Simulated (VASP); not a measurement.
# LuH2 (P1) in VASP: single point with PBEsol

Aim: the single point of LuH2 with PBEsol.

Program: VASP 6.6.1. These are calculated values, not measurements. Logs are shortened: lines on timing, memory, paths and dates and some standing lists are left out, and cuts for length are marked.

**1. The cell of the first run**

The typed cell holds 3 atoms: a = 3.559 Å, b = 3.559 Å, c = 3.559 Å, α = 60.00°, β = 60.00°, γ = 60.00°.

**2. Single point, PBEsol (atoms moved at random)**

Input file INCAR:

```
  ALGO = Normal
  EDIFF = 1E-6
  ENCUT = 520
  GGA = PS
  ISIF = 2
  ISMEAR = -1
  LASPH = True
  LCHARG = False
  LREAL = False
  LWAVE = False
  NBANDS = 20
  NELM = 60
  PREC = Accurate
  SIGMA = 0.05
```

Input file KPOINTS:

```
k-points
0
Gamma
  9 9 9
```

Input file POSCAR:

```
LuH2
1.0
    0.0000000000      2.5165000000      2.5165000000
    2.5165000000      0.0000000000      2.5165000000
    2.5165000000      2.5165000000      0.0000000000
Lu H
1 2
Direct
   -0.0095860000     -0.0058400000      0.0158420000
    0.7538000000      0.7340790000      0.7701110000
    0.2336150000      0.2646430000      0.2484990000
```

Potentials or basis: VASP PAW PBE potentials, release 64 (Lu, H).

Launch:

```
cat potpaw_PBE.64/Lu/POTCAR potpaw_PBE.64/H/POTCAR > POTCAR
mpirun -np 1 vasp_std > vasp.out
```

OUTCAR:

```text
EDIFF = 1E-6
   ENCUT = 520
   GGA = PS
   ISIF = 2
   ISMEAR = -1
   LASPH = True
   LREAL = False
   NELM = 60
   PREC = Accurate

 ion  position               nearest neighbor table
   1  0.990  0.994  0.016-   3 2.12   2 2.15   2 2.16   3 2.17   2 2.19   3 2.20   2 2.22   3 2.23

   2  0.754  0.734  0.770-   1 2.15   1 2.16   1 2.19   1 2.22
   3  0.234  0.265  0.248-   1 2.12   1 2.17   1 2.20   1 2.23

  LATTYP: Found a face centered cubic cell.
 ALAT       =     5.0330000000

  Lattice vectors:

 A1 = (   0.0000000000,   2.5165000000,   2.5165000000)
 A2 = (   2.5165000000,   0.0000000000,   2.5165000000)
 A3 = (   2.5165000000,   2.5165000000,   0.0000000000)

Analysis of symmetry for initial positions (statically):
=====================================================================
 Subroutine PRICEL returns:
 Original cell was already a primitive cell.

 Routine SETGRP: Setting up the symmetry group for a
 face centered cubic supercell.

 Subroutine GETGRP returns: Found  1 space group operations
 (whereof  1 operations were pure point group operations)
 out of a pool of 48 trial point group operations.

The static configuration has the point symmetry C_1 .

Analysis of symmetry for dynamics (positions and initial velocities):
=====================================================================
 Subroutine PRICEL returns:
 Original cell was already a primitive cell.

 Routine SETGRP: Setting up the symmetry group for a
 face centered cubic supercell.

 Subroutine GETGRP returns: Found  1 space group operations
 (whereof  1 operations were pure point group operations)
 out of a pool of 48 trial point group operations.

The dynamic configuration has the point symmetry C_1 .

 Subroutine INISYM returns: Found  1 space group operations
 (whereof  1 operations are pure point group operations),
 and found     1 'primitive' translations

----------------------------------------------------------------------------------------

                                     Primitive cell

  volume of cell :      31.8728

  direct lattice vectors                    reciprocal lattice vectors
     0.000000000  2.516500000  2.516500000    -0.198688655  0.198688655  0.198688655
     2.516500000  0.000000000  2.516500000     0.198688655 -0.198688655  0.198688655
     2.516500000  2.516500000  0.000000000     0.198688655  0.198688655 -0.198688655

  length of vectors
     3.558868430  3.558868430  3.558868430     0.344138845  0.344138845  0.344138845

  position of ions in fractional coordinates (direct lattice)
     0.990414000  0.994160000  0.015842000
     0.753800000  0.734079000  0.770111000
     0.233615000  0.264643000  0.248499000

  ion indices of the primitive-cell ions
   primitive index   ion index
                 1           1
                 2           2
                 3           3

----------------------------------------------------------------------------------------

 KPOINTS: k-points

Automatic generation of k-mesh.
 Grid dimensions read from file:
 generate k-points for:    9    9    9

 Generating k-lattice:

  Cartesian coordinates                     Fractional coordinates (reciprocal lattice)
    -0.022076517  0.022076517  0.022076517     0.111111111  0.000000000  0.000000000
     0.022076517 -0.022076517  0.022076517     0.000000000  0.111111111  0.000000000
     0.022076517  0.022076517 -0.022076517     0.000000000  0.000000000  0.111111111

  Length of vectors
     0.038237649  0.038237649  0.038237649

  Shift w.r.t. Gamma in fractional coordinates (k-lattice)
     0.000000000  0.000000000  0.000000000

 Subroutine IBZKPT returns following result:
 ===========================================

 Found    365 irreducible k-points:

 Following reciprocal coordinates:
            Coordinates               Weight
  0.000000  0.000000  0.000000      1.000000
  0.111111  0.000000  0.000000      2.000000
  0.000000  0.111111  0.000000      2.000000
  0.000000  0.000000  0.111111      2.000000
  0.111111  0.111111  0.111111      2.000000
  0.222222  0.000000  0.000000      2.000000
[... 16 lines left out ...]
  0.111111  0.000000  0.222222      2.000000
  0.111111  0.111111 -0.111111      2.000000
 [... further k-points ...]
   k-points           NKPTS =    365   k-points in BZ     NKDIM =    365   number of bands    NBANDS=     20
   number of dos      NEDOS =    301   number of ions     NIONS =      3
   total plane-waves  NPLWV =  21952
   dimension x,y,z NGX =    28 NGY =   28 NGZ =   28
   dimension x,y,z NGXF=    56 NGYF=   56 NGZF=   56
   ions per type =               1   2
   NGX,Y,Z   is equivalent  to a cutoff of  13.08, 13.08, 13.08 a.u.
   NGXF,Y,Z  is equivalent  to a cutoff of  26.16, 26.16, 26.16 a.u.
 SYSTEM =  unknown system
   PREC   = accura    normal or accurate (medium, high low for compatibility)
   ISTART =      0    job   : 0-new  1-cont  2-samecut
   ICHARG =      2    charge: 1-file 2-atom 10-const
   ISPIN  =      1    spin polarized calculation?
   LNONCOLLINEAR =      F non collinear calculations
   LSORBIT =      F    spin-orbit coupling
   LASPH  =      T    aspherical Exc in radial PAW
   ENCUT  =  520.0 eV  38.22 Ry    6.18 a.u.   6.62  6.62  6.62*2*pi/ulx,y,z
   NELM   =     60;   NELMIN=  2; NELMDL= -5     # of ELM steps
   EDIFF  = 0.1E-05   stopping-criterion for ELM
   LREAL  =      F    real-space projection
   EDIFFG = 0.1E-04   stopping-criterion for IOM
   NSW    =      0    number of steps for IOM
   IBRION =     -1    ionic relax: 0-MD 1-quasi-New 2-CG
   NFREE  =      0    steps in history (QN), initial steepest desc. (CG)
   ISIF   =      2    stress and relaxation
   ISYM   =      2    0-nonsym 1-usesym 2-fastsym
   POTIM  = 0.5000    time-step for ionic-motion
   TEBEG  =    0.0;   TEEND  =   0.0 temperature during run
   PSTRESS=    0.0 pullay stress
   NELECT =      27.0000    total number of electrons
   NUPDOWN=      -1.0000    fix difference up-down
   EMIN   =  10.00;   EMAX   =-10.00  energy-range for DOS
   EFERMI =   0.00;   METHOD = LEGACY
   ISMEAR =    -1;   SIGMA  =   0.05  broadening in eV -4-tet -1-fermi 0-gaus
   EFERMI_NEDOS =   21; number of points for ismear=-14 and -15
   IALGO  =     38    algorithm
   IMIX   =      4    mixing-type and parameters
     AMIX     =   0.40;   BMIX     =  1.00
     AMIX_MAG =   1.60;   BMIX_MAG =  1.00
  volume/ion in A,a.u.               =      10.62        71.70
  Fermi-wavevector in a.u.,A,eV,Ry     =   1.549016  2.927215 32.646494  2.399450
  Thomas-Fermi vector in A             =   2.653883
   LORBIT       =      0    0 simple, 1 ext, 2 COOP (PROOUT), +10 PAW based schemes
   GGA     = PS    functional components
   LHFCALC =     F    Hartree Fock is set to
   AEXX    =    0.0000 exact exchange contribution
   IVDW    =     0    specifies the selected vdW correction
   LEPSILON=     F    determine dielectric tensor
   LRPA    =     F    only Hartree local field effects (RPA)
 non-spin polarized calculation
  energy-cutoff  :      520.00
  volume of cell :       31.87
 maximum number of plane-waves:       881
   NGX = 13   NGY = 13   NGZ = 13

 number of electron      27.0000002 magnetization

 Free energy of the ion-electron system (eV)
  ---------------------------------------------------
  ext. energy  EPLUGINS =         0.00000000
  ---------------------------------------------------
  free energy    TOTEN  =       -13.66777397 eV

  energy without entropy =      -13.66111426  energy(sigma->0) =      -13.66444412

 E-fermi :   2.4941     XC(G=0): -11.1890

 val. band max:        2.4905393024   @ k =  -0.3333   0.2222   0.0000
 cond. band min:       2.5144110682   @ k =   0.2222   0.1111  -0.3333
 fundamental gap:      0.0238717659
 Fermi energy:         2.4940845950

 k-point     1 :       0.0000    0.0000    0.0000
  band No.  band energies     occupation
      1     -53.6152      2.00000
      2     -24.1341      2.00000
      3     -24.1285      2.00000
      4     -24.1234      2.00000
      5      -6.7562      2.00000
      6      -2.6799      2.00000
[... 12 lines left out ...]
     19      12.5992      0.00000
     20      14.7638      0.00000

 k-point     2 :       0.1111    0.0000    0.0000
  band No.  band energies     occupation
      1     -53.6127      2.00000
      2     -24.1857      2.00000
      3     -24.1369      2.00000
      4     -24.1303      2.00000
      5      -6.4773      2.00000
      6      -2.6815      2.00000
[... 12 lines left out ...]
     19      11.5267      0.00000
     20      15.4780      0.00000

 k-point     3 :       0.0000    0.1111    0.0000
  band No.  band energies     occupation
      1     -53.6127      2.00000
      2     -24.1792      2.00000
      3     -24.1408      2.00000
      4     -24.1347      2.00000
      5      -6.4629      2.00000
      6      -2.6810      2.00000
[... 12 lines left out ...]
     19      11.5014      0.00000
     20      15.4284      0.00000

 k-point     4 :       0.0000    0.0000    0.1111
  band No.  band energies     occupation
      1     -53.6127      2.00000
      2     -24.1859      2.00000
      3     -24.1367      2.00000
      4     -24.1303      2.00000
      5      -6.4777      2.00000
      6      -2.6815      2.00000
[... 12 lines left out ...]
     19      11.5266      0.00000
     20      15.4873      0.00000

 k-point     5 :       0.1111    0.1111    0.1111
  band No.  band energies     occupation
      1     -53.6127      2.00000
      2     -24.1812      2.00000
      3     -24.1407      2.00000
      4     -24.1321      2.00000
      5      -6.4684      2.00000
      6      -2.6813      2.00000
[... 12 lines left out ...]
     19      11.5114      0.00000
     20      15.4280      0.00000

 k-point     6 :       0.2222    0.0000    0.0000
  band No.  band energies     occupation
      1     -53.6063      2.00000
      2     -24.3181      2.00000
      3     -24.1536      2.00000
      4     -24.1472      2.00000
      5      -5.7328      2.00000
      6      -2.6840      2.00000
[... 12 lines left out ...]
     19      10.7248      0.00000
     20      13.9919      0.00000

 k-point     7 :       0.0000    0.2222    0.0000
  band No.  band energies     occupation
      1     -53.6062      2.00000
      2     -24.3156      2.00000
      3     -24.1575      2.00000
      4     -24.1517      2.00000
      5      -5.6717      2.00000
      6      -2.6828      2.00000
[... 12 lines left out ...]
     19      10.4754      0.00000
     20      13.6999      0.00000
[... 277 lines left out ...]
 k-point    20 :       0.1111    0.0000    0.1111
  band No.  band energies     occupation
      1     -53.6118      2.00000
      2     -24.1830      2.00000
      3     -24.1516      2.00000
      4     -24.1413      2.00000
      5      -6.3738      2.00000
      6      -2.6822      2.00000
[... 12 lines left out ...]
     19      11.6961      0.00000
     20      15.0471      0.00000

 k-point    21 :       0.2222    0.1111    0.0000
  band No.  band energies     occupation
      1     -53.6067      2.00000
      2     -24.2839      2.00000
      3     -24.1670      2.00000
      4     -24.1569      2.00000
      5      -5.7743      2.00000
      6      -2.6854      2.00000
[... 12 lines left out ...]
     19      11.1646      0.00000
     20      14.5406      0.00000

 k-point    22 :       0.0000    0.2222    0.1111
  band No.  band energies     occupation
      1     -53.6067      2.00000
      2     -24.2817      2.00000
      3     -24.1679      2.00000
      4     -24.1626      2.00000
      5      -5.7335      2.00000
      6      -2.6836      2.00000
[... 12 lines left out ...]
     19      11.0686      0.00000
     20      14.2987      0.00000

 k-point    23 :       0.1111    0.0000    0.2222
  band No.  band energies     occupation
      1     -53.6067      2.00000
      2     -24.2835      2.00000
      3     -24.1641      2.00000
      4     -24.1612      2.00000
      5      -5.7657      2.00000
      6      -2.6851      2.00000
[... 12 lines left out ...]
     19      11.1758      0.00000
     20      14.4466      0.00000

 k-point    24 :       0.1111    0.1111   -0.1111
  band No.  band energies     occupation
      1     -53.6067      2.00000
      2     -24.2842      2.00000
      3     -24.1654      2.00000
      4     -24.1586      2.00000
      5      -5.7711      2.00000
      6      -2.6850      2.00000
[... 12 lines left out ...]
     19      11.1700      0.00000
     20      14.5054      0.00000

 [... further k-points ...]
[... 5 lines left out ...]
  --------------------------------------------------------------------------------------
  -------------------------------------------------------------------------------------
  Total       -0.7354636     -0.7518448     -0.7387362     -0.0916048     -0.0859297      0.3394422
  in kB      -36.9701296    -37.7935732    -37.1346352     -4.6047718     -4.3194965     17.0630064
  external PRESSURE =     -37.2994460 kB  Pullay stress =       0.0000000 kB

 VOLUME and BASIS-vectors are now :
 -----------------------------------------------------------------------------
  energy-cutoff  :      520.00
  volume of cell :       31.87
      direct lattice vectors                 reciprocal lattice vectors
     0.000000000  2.516500000  2.516500000    -0.198688655  0.198688655  0.198688655
     2.516500000  0.000000000  2.516500000     0.198688655 -0.198688655  0.198688655
     2.516500000  2.516500000  0.000000000     0.198688655  0.198688655 -0.198688655

 POSITION                                       TOTAL-FORCE (eV/Angst)
 -----------------------------------------------------------------------------------
      2.54167      2.53224      4.99418         0.005497     -0.057475      0.137728
      3.78529      3.83492      3.74425         0.063599     -0.229851      0.002928
      1.29132      1.21324      1.25387        -0.069095      0.287326     -0.140656
 -----------------------------------------------------------------------------------
    total drift:                                0.000241     -0.000029      0.000088

  FREE ENERGIE OF THE ION-ELECTRON SYSTEM (eV)
  ---------------------------------------------------
  free  energy   TOTEN  =       -13.6677739688 eV

  energy  without entropy=      -13.6611142648  energy(sigma->0) =      -13.66444412
```

Run time: 9.8 min. Hardware: 1 thread of Intel Xeon 8259CL, shared host; peak memory 0.37 GiB.

Results:

```
Free energy            : -13.6678 eV
Pressure               : -3.7 GPa
Largest force          : 0.327 eV/Å
Band gap on the k mesh : zero (an odd number of electrons rules out a gap without spin polarisation)
```

Forces on the atoms (eV/Å):
```
Lu   0.005 -0.057  0.138
H    0.064 -0.230  0.003
H   -0.069  0.287 -0.141
```

Levels at points of the mesh, in eV from the Fermi level:
| k point | band 10 | band 11 | band 12 | band 13 | band 14 | band 15 | band 16 | band 17 |
| --- | --- | --- | --- | --- | --- | --- | --- | --- |
| (0.00, 0.00, 0.00) | -4.81 | -4.80 | -4.80 | -0.40 | 1.37 | 1.40 | 1.44 | 4.23 |

Caveat: the cell differs from its parent crystal (atoms moved at random); the cell stands under tension; the PAW data sets were made with another functional, which shifts forces and pressure a little; spin-orbit coupling is left out, which moves the levels of the heavy elements; an odd number of electrons without spin polarisation forces a metal; a magnetic or distorted state may lie lower.

The gap in the log of VASP goes by the Fermi energy; the results here count the filled bands.